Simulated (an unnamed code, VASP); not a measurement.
Two plane-wave programs on ZrO2

```
Zr O
1.0
     0.07006    2.63333    2.63333
     2.63333    0.07006    2.63333
     2.63333    2.63333    0.07006
Zr O
1 2
Direct
  0.00000 0.00000 0.00000
  0.24896 0.24896 0.24896
  0.75104 0.75104 0.75104
```

Alike in both runs: functional PBEsol; k mesh 8 × 8 × 8; occupations gaussian, width 0.05 eV; no spin polarisation.

The unnamed code relaxed the structure, and its values are those at the end. VASP's run is a single point on that final structure, the one shown.

```csv
,VASP,unnamed code
version,VASP 6.6.1,unnamed code
potentials or method,"VASP PAW PBE potentials, release 64 (Zr_sv, O), cutoff 600 eV","scalar-relativistic, plane waves, PAW"
valence electrons in the cell,24,24
```

```csv
,VASP,unnamed code,unnamed code less VASP
gap on the k mesh at the Fermi level (eV),3.13,3.13,+0.005
least direct gap on the mesh (eV),3.50,3.51,+0.003
pressure (GPa),-16.2,-16.4,-0.17
rms of the force components (eV/Å),0.004,0.007,+0.0028
```

VASP's potentials were made for PBE, not for PBEsol. The unnamed code's warnings: stress scf threshold loose.

How long it took:

|  | unnamed code | VASP |
| --- | --- | --- |
| wall time | 14 s | not given |
| run on | 1 thread | 1 core |
| processor | Arm Neoverse N1 | Intel Xeon 6975P-C (Granite Rapids) |
| launch command | `dft run input.yaml --threads 1 --pin off --max-ram 2048MiB --backend cpu --events-out ev --progress --plain --runs-dir out` | `mpirun -np 1 vasp_std > vasp.out` |

Each run was timed once on a host shared with other jobs, which can slow it. The unnamed code's time covers its whole relaxation, of 3 steps. The unnamed code was a development build.
